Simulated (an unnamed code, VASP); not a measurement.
Two plane-wave programs on YF5

File INCAR:

```
  ALGO = Normal
  EDIFF = 1E-6
  EDIFFG = -0.04
  ENCUT = 600
  GGA = PE
  IBRION = 2
  ISIF = 3
  ISMEAR = 0
  LASPH = True
  LCHARG = False
  LREAL = False
  LWAVE = False
  NELM = 80
  NSW = 90
  PREC = Accurate
  SIGMA = 0.1
```

Contents of KPOINTS:

```
k-points
0
Gamma
  4 4 4
```

The input POSCAR:

```
YF5
1.0
    4.2341376600      0.0000000000      0.0000000000
    0.0000000000      4.2341376600      0.0000000000
    0.0000000000      0.0000000000      4.8784596300
Y F
1 5
Direct
    0.5000000000      0.5000000000      0.8452170100
    0.1811711600      0.0000000000      0.3158678800
    0.8188288400      0.0000000000      0.3158678800
    0.0000000000      0.1811711600      0.3158678800
    0.0000000000      0.8188288400      0.3158678800
    0.5000000000      0.5000000000      0.3958573100
```

Input for the unnamed code:

```yaml
crystal:
  lattice:
    - [4.23413766, 0.0, 0.0]
    - [0.0, 4.23413766, 0.0]
    - [0.0, 0.0, 4.87845963]
  atoms:
    - { symbol: "Y", position: [0.5, 0.5, 0.84521701] }
    - { symbol: F, position: [0.18117116, 0.0, 0.31586788] }
    - { symbol: F, position: [0.81882884, 0.0, 0.31586788] }
    - { symbol: F, position: [0.0, 0.18117116, 0.31586788] }
    - { symbol: F, position: [0.0, 0.81882884, 0.31586788] }
    - { symbol: F, position: [0.5, 0.5, 0.39585731] }
basis:
  ecutwfc: 420
kpoints:
  mp_grid: { grid: [4, 4, 4] }
hamiltonian:
  xc: pbe
scf:
  occupations: { method: gaussian, width: 0.1 }
  lower_state_search: "off"
output:
  forces: true
  stress: true
  eigenvalues: true
relax:
  adjacent_minimum: "off"
  f_tol: 0.04
  max_steps: 70
  cell: { stress_tol: 0.4 }
```

Alike in both runs: task relaxation of cell and atoms; functional PBE; k mesh 4 × 4 × 4; occupations gaussian, width 0.1 eV; no spin polarisation.

```csv
,VASP,unnamed code
version,VASP 6.6.1,unnamed code
potentials or method,"VASP PAW PBE potentials, release 64 (Y_sv, F), cutoff 600 eV","scalar-relativistic, plane waves, PAW"
valence electrons in the cell,46,46
```

The unnamed code gave:

* gap on the k mesh at the Fermi level, each at its own relaxed structure (eV): none
* relaxed volume (Å³/atom): 17.05
* relaxed length of the cell vector where the two differ most in proportion (Å): 4.871

Problem. Estimate VASP's values.

Solution. gap on the k mesh at the Fermi level, each at its own relaxed structure (eV): none; relaxed volume (Å³/atom): 16.86; relaxed length of the cell vector where the two differ most in proportion (Å): 4.846.

A gap of «none» marks a metal or a gap that the smearing closes.

The k mesh is coarse, so the values compare programs but aren't converged. Noted on VASP's run: the standard files for N, O and F lose accuracy on very short bonds; the volume moved by over 15 %.

How long it took:

- unnamed code: 153 s of wall time on 1 thread of an Intel Xeon at 2.5 GHz (Skylake/Cascade Lake), started by `dft run input.yaml --threads 1 --pin off --max-ram 2560MiB --backend cpu --events-out ev --progress --plain --runs-dir out`.

Each time is that of a single run on a host shared with other jobs, which can slow it. The unnamed code's time covers its whole relaxation, of 19 steps. The unnamed code was a development build.
